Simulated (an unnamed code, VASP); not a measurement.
**One calculation of Be3ZnSe4, two programs**

```
CELL_PARAMETERS angstrom
-2.66055 2.66055 5.29976
2.66055 -2.66055 5.29976
2.66055 2.66055 -5.29976
ATOMIC_POSITIONS crystal
Be 0.50000 0.50000 0.00000
Be 0.75000 0.25000 0.50000
Be 0.25000 0.75000 0.50000
Zn 0.00000 0.00000 0.00000
Se 0.13500 0.13500 0.53311
Se 0.60189 0.60189 0.46689
Se 0.39811 0.86500 0.00000
Se 0.86500 0.39811 0.00000
```

Alike in both runs: functional PBE; k mesh 6 × 6 × 6; occupations gaussian, width 0.02 eV; no spin polarisation.

The unnamed code relaxed the structure, and its values are those at the end. VASP's run is a single point on that final structure, the one shown.

|  | VASP | unnamed code |
| --- | --- | --- |
| version | VASP 6.6.1 | unnamed code |
| potentials or method | VASP PAW PBE potentials, release 64 (Be, Zn, Se) | scalar-relativistic, plane waves, PAW |
| plane-wave cutoff (eV) | 520 | 420 |
| valence electrons in the cell | 42 | 82 |

The unnamed code gave:

```
gap on the k mesh at the Fermi level (eV) : 2.74
least direct gap on the mesh (eV)         : 2.74
pressure (GPa)                            : 0.0
rms of the force components (eV/Å)        : 0.001
```

Q: What did VASP give for the same quantities?

A: gap on the k mesh at the Fermi level (eV): 2.73; least direct gap on the mesh (eV): 2.73; pressure (GPa): 0.2; rms of the force components (eV/Å): 0.005.

With one functional, cell and mesh, what is left measures potentials, basis and numerics. VASP's potentials hold 42 valence electrons a cell and the unnamed code's 82, so a difference there can come from the potentials and not from the codes.

Time and hardware:

|  | unnamed code | VASP |
| --- | --- | --- |
| wall time | 30 s | not given |
| run on | 1 thread | 1 core |
| processor | Intel Xeon 6975P-C (Granite Rapids) | AMD EPYC 9R45 (Zen 5) |
| launch command | `dft run input.yaml --threads 1 --pin off --max-ram 2560MiB --backend cpu --events-out ev --progress --plain --runs-dir out` | `mpirun -np 1 vasp_std > vasp.out` |

Each time is that of a single run on a host shared with other jobs, which can slow it. The unnamed code's time covers its whole relaxation, of 3 steps. The unnamed code was a development build. These times show the scale of the cost.
